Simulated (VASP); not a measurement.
Here is a VASP 6.6.1 calculation.

The input INCAR:

```
SYSTEM = GaN
ALGO = Normal ; EDIFF = 1E-7
ENCUT = 520 ; GGA = PE
ISIF = 2 ; ISMEAR = 0
LASPH = .TRUE. ; LCHARG = .FALSE.
LREAL = .FALSE. ; LWAVE = .FALSE.
NBANDS = 46 ; NELM = 100
PREC = Accurate ; SIGMA = 0.05
```

File KPOINTS:

```
k-points
0
G
  6 6 6
  0 0 0
```

File POSCAR:

```
GaN
1.0
    4.5453423616      0.0297980857      0.0177985501
   -0.0297980857     -4.5867477402      0.0150871288
   -0.0177985501      0.0150871288     -4.5711777580
Ga N
4 4
Direct
    0.0249859738      0.0028895259     -0.0219071620
    0.5031019668      0.4878105297     -0.0026083540
    0.4820920569      0.0112779015      0.5196531579
    0.0059655087      0.5262399030      0.5617692581
    0.7587080349      0.7404017858      0.7936921653
    0.2448006206      0.2287362867      0.6874553986
    0.2485563185      0.7479796947      0.2135418296
    0.7317895199      0.2546643728      0.2484037066
```

Potentials or basis: VASP PAW PBE potentials, release 64 (Ga_d, N).

Command:

```sh
$ cat potpaw_PBE.64/Ga_d/POTCAR potpaw_PBE.64/N/POTCAR > POTCAR
$ mpirun -np 1 vasp_std > vasp.out
```

Problem. Predict the largest force.

Solution. 8.057 eV/Å.

Problem. Predict the band gap on the k mesh.

Solution. 0.55 eV, direct.

Problem. Predict the pressure.

Solution. 6.1 GPa.

Stress tensor (GPa, compression positive):
```
10.37  6.66  4.10
 6.66  8.76  3.57
 4.10  3.57 -0.80
```

Caveat: the cell differs from its parent crystal (atoms moved at random and the cell strained at random); forces of over 1 eV/Å act on the atoms, so gaps and moduli don't describe the material at rest.

Timing: the PBE single point behind this (8 atoms in its input) took 17 min of wall time on one MPI rank of AMD EPYC 7R43 (Zen 3). The host was shared with other jobs.
